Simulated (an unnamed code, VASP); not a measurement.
## One calculation of Ti2W3, two programs

Contents of INCAR:

```
SYSTEM = Ti2W3
PREC     = Accurate       ! precision mode
ENCUT    = 520            ! plane-wave cutoff, eV
EDIFF    = 1E-6           ! SCF threshold, eV
ISMEAR   = 0              ! smearing method
SIGMA    = 0.1            ! smearing width, eV
LREAL    = .FALSE.        ! projectors in reciprocal space
LASPH    = .TRUE.         ! aspherical terms in the spheres
NELM     = 60             ! most SCF steps
ALGO     = Fast           ! electronic algorithm
ISIF     = 2              ! what is computed and relaxed
LWAVE    = .FALSE.        ! write WAVECAR
LCHARG   = .FALSE.        ! write CHGCAR
GGA      = PE             ! functional
NBANDS   = 41             ! bands
```

File KPOINTS:

```
regular mesh
0
G
  6 6 6
  0 0 0
```

The input POSCAR:

```
Ti2W3
1.0
    0.0000000000      2.2497385900     11.2486929400
    1.5908054100      0.0000000000     11.2486929400
    1.5908054100      2.2497385900      0.0000000000
Ti W
2 3
Direct
    0.2000000000      0.2000000000      0.8000000000
    0.8000000000      0.8000000000      0.2000000000
    0.0000000000      0.0000000000      0.0000000000
    0.6000000000      0.6000000000      0.4000000000
    0.4000000000      0.4000000000      0.6000000000
```

Input for the unnamed code:

```yaml
crystal:
  lattice:
    - [0.0, 2.24973859, 11.24869294]
    - [1.59080541, 0.0, 11.24869294]
    - [1.59080541, 2.24973859, 0.0]
  atoms:
    - { symbol: Ti, position: [0.2, 0.2, 0.8] }
    - { symbol: Ti, position: [0.8, 0.8, 0.2] }
    - { symbol: W, position: [0.0, 0.0, 0.0] }
    - { symbol: W, position: [0.6, 0.6, 0.4] }
    - { symbol: W, position: [0.4, 0.4, 0.6] }
basis:
  ecutwfc: 420
kpoints:
  mp_grid: { grid: [6, 6, 6] }
hamiltonian:
  xc: pbe
scf:
  occupations: { method: gaussian, width: 0.1 }
  lower_state_search: "off"
output:
  forces: true
  stress: true
  eigenvalues: true
```

Alike in both runs: task single point; functional PBE; k mesh 6 × 6 × 6; occupations gaussian, width 0.1 eV; no spin polarisation.

```csv
,VASP,unnamed code
version,VASP 6.6.1,unnamed code
potentials or method,"VASP PAW PBE potentials, release 64 (Ti_sv, W_sv)","scalar-relativistic, plane waves, PAW"
plane-wave cutoff (eV),520,420
valence electrons in the cell,66,66
```

VASP gave:

```
gap on the k mesh at the Fermi level (eV)                     : none
pressure (GPa)                                                : 2.9
traceless stress, the component that is largest in VASP (GPa) : 1.08
rms of the force components (eV/Å)                            : 0.214
```

**Question.** Estimate the unnamed code's values.

**Answer.** gap on the k mesh at the Fermi level (eV): none; pressure (GPa): 2.7; traceless stress, the component that is largest in VASP (GPa): 1.08; rms of the force components (eV/Å): 0.222.

Atom by atom the forces differ by 0.012 eV/Å (rms over components). A gap of «none» marks a metal or a gap that the smearing closes. With one functional, cell and mesh, what is left measures potentials, basis and numerics.

The k mesh is coarse, so the values compare programs but aren't converged. Spin-orbit coupling is off throughout.

Cost of the runs:

|  | unnamed code | VASP |
| --- | --- | --- |
| wall time | 3.8 s | not given |
| run on | 4 threads | 1 core |
| processor | Intel Xeon at 2.7 GHz | Intel Xeon 6975P-C (Granite Rapids) |
| launch command | `dft run input.yaml --threads 4 --pin off --max-ram 8192MiB --backend cpu --events-out ev --progress --plain --runs-dir out` | `mpirun -np 1 vasp_std > vasp.out` |

Each time is that of a single run on a host shared with other jobs, which can slow it. A run may also have computed things that aren't shown. The unnamed code was a development build. These times show the scale of the cost.
